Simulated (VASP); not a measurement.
Set up this calculation in VASP 6.6.1, as the native input.

* Task: single point
* Functional: PBEsol
* Potentials or basis: VASP PAW PBE potentials, release 64 (Nb_sv, In_d)
* Cutoff: 400 eV
* k mesh: 3 × 3 × 3
* Occupations: fermi-dirac, width 0.05 eV
* Spin: no spin polarisation
* Dipole correction: no
* Further INCAR settings: ALGO = Normal; EDIFF = 1e-06; NBANDS = 62

The structure of Nb3In lies in POSCAR:

```
Nb3In
1.0
    5.8999750000     -0.1411390000     -0.4361260000
   -0.2999490000      4.6402220000     -0.3327390000
    0.6130290000     -0.5295720000      5.9248010000
Nb In
6 2
Direct
    0.7094334090      0.8850617597      0.4361849317
    0.9905809103      0.4217004163      0.4367526040
    0.5606095209      0.9612218584      0.9088923641
    0.5647342793      0.4175498703      0.6644196874
    0.1651546030      0.7000578221      0.0871306490
    0.2049450710      0.9677764731      0.5844548787
    0.9859864995      0.1689613931      0.9798804032
    0.3923881397      0.3208491562      0.2495072319
```

The input as run:

INCAR

```
  PREC = Accurate
  ENCUT = 400
  EDIFF = 1E-6
  ISMEAR = -1
  SIGMA = 0.05
  LREAL = F
  LASPH = T
  NELM = 120
  ALGO = Normal
  ISIF = 2
  LWAVE = F
  LCHARG = F
  GGA = PS
  NBANDS = 62
  GGA_COMPAT = F
```

KPOINTS

```
regular mesh
0
Gamma
  3 3 3
```

Potentials or basis: VASP PAW PBE potentials, release 64 (Nb_sv, In_d).

Run with:

```bash
$ cat potpaw_PBE.64/Nb_sv/POTCAR potpaw_PBE.64/In_d/POTCAR > POTCAR
$ mpirun -np 1 vasp_std > vasp.out
```

It gave:

```json
{
  "Pressure": "3.2 GPa",
  "Largest force": "2.515 eV/Å",
  "Band gap on the k mesh": "zero (bands 52 and 53 overlap by 0.16 eV)"
}
```

Caveat: the k points lie up to 0.46 Å⁻¹ apart; the PAW data sets were made with another functional, which shifts forces and pressure a little; spin-orbit coupling is left out, which moves the levels of the heavy elements.

Run time: 2.2 min on 1 thread of Intel Xeon 8481C (shared host), peak memory 0.25 GiB.
